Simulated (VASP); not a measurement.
Set up this calculation in VASP 6.6.1, as the native input.

| Item | Value |
| --- | --- |
| Task | single point |
| Functional | PBE |
| Potentials or basis | VASP PAW PBE potentials, release 64 (Mg, O) |
| Cutoff | 520 eV |
| k mesh | 1 × 1 × 1, shifted |
| Occupations | fermi-dirac, width 0.01 eV |
| Spin | no spin polarisation |
| Dipole correction | no |
| Further INCAR settings | LREAL = Auto; ALGO = Normal; EDIFF = 1e-06; NBANDS = 329; ISYM = -1 |

The structure of Mg64O65 (a cell with a defect) lies in POSCAR:

```
Mg64O65
1.0
    0.0000000000      8.5087624600      8.5087624600
    8.5087624600      0.0000000000      8.5087624600
    8.5087624600      8.5087624600      0.0000000000
Mg O
64 65
Direct
    0.0006843500      0.0013279900     -0.0000997900
    0.0005395600      0.0033487100      0.2474187500
    0.0002543800      0.0012289300      0.5002027300
    0.0005342300      0.0033698400      0.7505034600
    0.0014341800      0.2513556000     -0.0005439700
    0.0005030000      0.2507674100      0.2502976500
    0.0005131200      0.2507806200      0.5002209100
    0.0014372700      0.2513529300      0.7495259900
    0.0017426400      0.5016009900     -0.0006647900
    0.0002074600      0.5000469400      0.2507684300
    0.0017792700      0.5016354100      0.4990955100
    0.0023559800      0.5022033200      0.7486182600
    0.0004867000      0.7503101700      0.0034292600
    0.0005263000      0.7502687800      0.2476689800
   -0.0134322100      0.7642275100      0.4895199100
   -0.0132557700      0.7640533500      0.7618716400
    0.2504490200     -0.0001238900      0.0006981600
    0.2494956200     -0.0007042300      0.2515413900
    0.2495034700     -0.0007010400      0.5014686100
    0.2504398500     -0.0001208600      0.7507771800
    0.2504114300      0.2473254200      0.0035608700
    0.2502488700      0.2493314100      0.2510955800
    0.2504036300      0.2472708400      0.5005099900
    0.2506802700      0.2494262900      0.7508121400
    0.2504136200      0.5003833100      0.0033140900
    0.2504369600      0.5003581700      0.2475596800
    0.2642955900      0.4864996600      0.4892168800
    0.2642714600      0.4865261700      0.7615027800
    0.2507492300      0.7505887100      0.0002283900
    0.2491592900      0.7490155300      0.2517167800
    0.2485929900      0.7484401800      0.5023880800
    0.2491971700      0.7490555400      0.7518836800
    0.4998423000     -0.0002936600      0.0015806700
    0.4993832200     -0.0007736300      0.2515932800
    0.4998551300     -0.0003092600      0.5006624000
    0.4998438000     -0.0002890600      0.7511224100
    0.5013378800      0.2494582600      0.0014015600
    0.5013725000      0.2494236800      0.2495804600
    0.5030652600      0.2477310300      0.5001521700
    0.5030978600      0.2476978300      0.7508413400
    0.5014651300      0.5005465400     -0.0001190600
    0.5035250500      0.5003915100      0.2473895800
    0.5013693200      0.5001159300      0.5001242800
    0.5034712800      0.5003850600      0.7505020800
    0.5000155900      0.7502825200      0.0007198300
    0.4994419000      0.7493586200      0.2515217000
    0.4994423200      0.7493617900      0.5014499600
    0.5000288800      0.7502935300      0.7507729800
    0.7495758700      0.0012203200      0.0014141000
    0.7495899200      0.0012062400      0.2496096100
    0.7478058300      0.0029905500      0.5001715300
    0.7478849500      0.0029108400      0.7508475100
    0.7515699700      0.2514131200     -0.0005937700
    0.7511058700      0.2509415700      0.2494116700
    0.7510852700      0.2509523200      0.4998804900
    0.7510897000      0.2509536900      0.7503324900
    0.7514986800      0.5012924400     -0.0005268500
    0.7509171000      0.5003565600      0.2502985700
    0.7509200200      0.5003465700      0.5002263500
    0.7514988800      0.5013002500      0.7495366000
    0.7474268900      0.7502622900      0.0036098600
    0.7494685000      0.7501110500      0.2511155200
    0.7474472500      0.7502556100      0.5005107900
    0.7495664400      0.7505420600      0.7508886800
    0.1254787000      0.1253394400      0.1254784900
    0.1249889500      0.1254723500      0.3756681100
    0.1254706600      0.1253131600      0.6255077300
    0.1259477900      0.1251816800      0.8753348500
    0.1259812300      0.3742535800      0.1264115300
    0.1260008800      0.3742179900      0.3751263600
    0.1278822900      0.3716835300      0.6245411900
    0.1278548500      0.3717696500      0.8776078100
    0.1254629400      0.6253332800      0.1254478600
    0.1255635900      0.6252299100      0.3658344800
    0.1255316900      0.6252320500      0.5650604800
    0.1253587500      0.6254399800      0.8850451400
    0.1249625000      0.8764045800      0.1245758700
    0.1230398800      0.8789245000      0.3733945100
    0.1230622300      0.8789467000      0.6264828800
    0.1249381000      0.8764251000      0.8758739900
    0.3754259400      0.1239768900      0.1267002900
    0.3754372100      0.1239602500      0.3756915100
    0.3762673800      0.1247061900      0.6251286200
    0.3762581800      0.1247183300      0.8756787300
    0.3761557900      0.3746402700      0.1254850900
    0.3795453300      0.3712507800      0.3720780300
    0.3763054200      0.3744904600      0.6254711000
    0.3794533400      0.3713424400      0.8788844700
    0.3765777300      0.6247943400      0.1245521700
    0.3791039000      0.6229137000      0.3733199700
    0.3790339000      0.6229412600      0.6264374100
    0.3765436700      0.6248150600      0.8758527200
    0.3749625600      0.8748254900      0.1258961800
    0.3737629600      0.8736033300      0.3772146800
    0.3749869900      0.8748313800      0.6260982400
    0.3754775100      0.8753282800      0.8754903600
    0.6254782500      0.1253180500      0.1255055100
    0.6254812100      0.1253156700      0.3750029600
    0.6254544100      0.1253417500      0.6255066800
    0.6254554400      0.1253405600      0.8760019000
    0.6268365100      0.3753584500      0.1242931200
    0.6260894700      0.3745297200      0.3753057500
    0.6260776800      0.3745372800      0.6258588500
    0.6268191900      0.3753699400      0.8753068600
    0.6254828700      0.6253252800      0.1254955200
    0.6256144700      0.6248479800      0.3756668800
    0.6254565600      0.6253172600      0.6255006800
    0.6253237100      0.6258068700      0.8753349900
    0.6241119700      0.8752880900      0.1267004500
    0.6241330200      0.8752829500      0.3756921800
    0.6248641700      0.8761154200      0.6251390300
    0.6248612500      0.8761076800      0.8756872900
    0.8755127600      0.1266637900      0.1243123300
    0.8746817600      0.1259315200      0.3753220800
    0.8746879200      0.1259346500      0.6258597900
    0.8755077800      0.1266841800      0.8753044000
    0.8759661000      0.3758106000      0.1251173800
    0.8754680000      0.3753186600      0.3754975200
    0.8759698000      0.3758328600      0.6248874100
    0.8771930400      0.3770334500      0.8737838900
    0.8743720100      0.6258580600      0.1264373800
    0.8743910900      0.6258326400      0.3751451500
    0.8718628500      0.6277561300      0.6245627700
    0.8718567300      0.6277337400      0.8776868900
    0.8747605000      0.8760354800      0.1255202800
    0.8714918200      0.8793042200      0.3721334400
    0.8746270100      0.8761688200      0.6255165800
    0.8713923900      0.8794033400      0.8789146600
    0.1253713700      0.6254573600      0.6855965200
```

The input as run:

INCAR

```
SYSTEM = Mg64O65
ALGO     = Normal         ! electronic algorithm
EDIFF    = 1E-6           ! SCF threshold, eV
ENCUT    = 520            ! plane-wave cutoff, eV
GGA      = PE             ! functional
GGA_COMPAT= .False.      
ISIF     = 2              ! what is computed and relaxed
ISMEAR   = -1             ! smearing method
ISYM     = -1           
LASPH    = .True.         ! aspherical terms in the spheres
LCHARG   = .False.        ! write CHGCAR
LREAL    = Auto         
LWAVE    = .False.        ! write WAVECAR
NBANDS   = 329            ! bands
NELM     = 120            ! most SCF steps
PREC     = Accurate       ! precision mode
SIGMA    = 0.01           ! smearing width, eV
```

KPOINTS

```
explicit points
1
Reciprocal
  0.25000000   0.25000000   0.25000000 1
```

Potentials or basis: VASP PAW PBE potentials, release 64 (Mg, O).

Launch:

```bash
$ cat potpaw_PBE.64/Mg/POTCAR potpaw_PBE.64/O/POTCAR > POTCAR
$ mpirun -np 1 vasp_std > vasp.out
```

Results of the run:

- Pressure: 0.9 GPa
- Largest force: 0.175 eV/Å
- Band gap on the k mesh: 4.37 eV

Wall time 26 min on 1 thread of Intel(R) Xeon(R) Platinum 8259CL CPU @ 2.50GHz (Skylake/Cascade Lake), with other jobs on the host, peak memory 1.4 GiB.
